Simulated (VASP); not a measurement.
Runs of VASP 6.6.1 on KAl. The structure is that of space group Pm-3m (No. 221), or close to it. The cells are those of the table. The cell was generated, and may not be a known phase.

```csv
task,cell,k mesh,cutoff (eV),gap on the mesh (eV),pressure (GPa),relaxed volume (Å³/atom)
relaxation of cell and atoms,"relaxed from a = 3.716 Å, 2 atoms",6 × 6 × 6,600,none,0.1,(a)
single point,"a = 4.125 Å, 2 atoms",14 × 14 × 14,520,none,0.0,-
single point,"a = 3.716 Å, 2 atoms",6 × 6 × 6,520,none,7.9,-
single point,"a = 4.115 Å, 2 atoms",6 × 6 × 6,520,none,0.3,-
relaxation of cell and atoms,"relaxed from a = 4.115 Å, 2 atoms",14 × 14 × 14,600,none,0.0,35.17
```

Alike in all rows: level PBE; potentials or basis VASP PAW PBE potentials, release 64 (K_sv, Al); no spin polarisation; smearing gaussian 0.1 eV.

**Question.** Fill in the values left out.

**Answer.** (a) 35.31.

Caveats: the volume moved by over 15 % at a fixed basis, so the end points are rough (at least some runs); the cell stands under pressure (at least some runs).

A gap of «none» marks levels without a gap at the run's occupations.

Wall times with 2 atoms in the input: PBE single point (3 runs), 8.9 to 34 s each; PBE cell relaxation (2 runs), 43 s to 1.7 min each. They ran on one MPI rank of Intel Xeon Platinum 8488C (Sapphire Rapids). Launch command: `mpirun -np 1 vasp_std > vasp.out`. Each time covers all that its run computed. The hosts were shared with other jobs, which can slow a run.
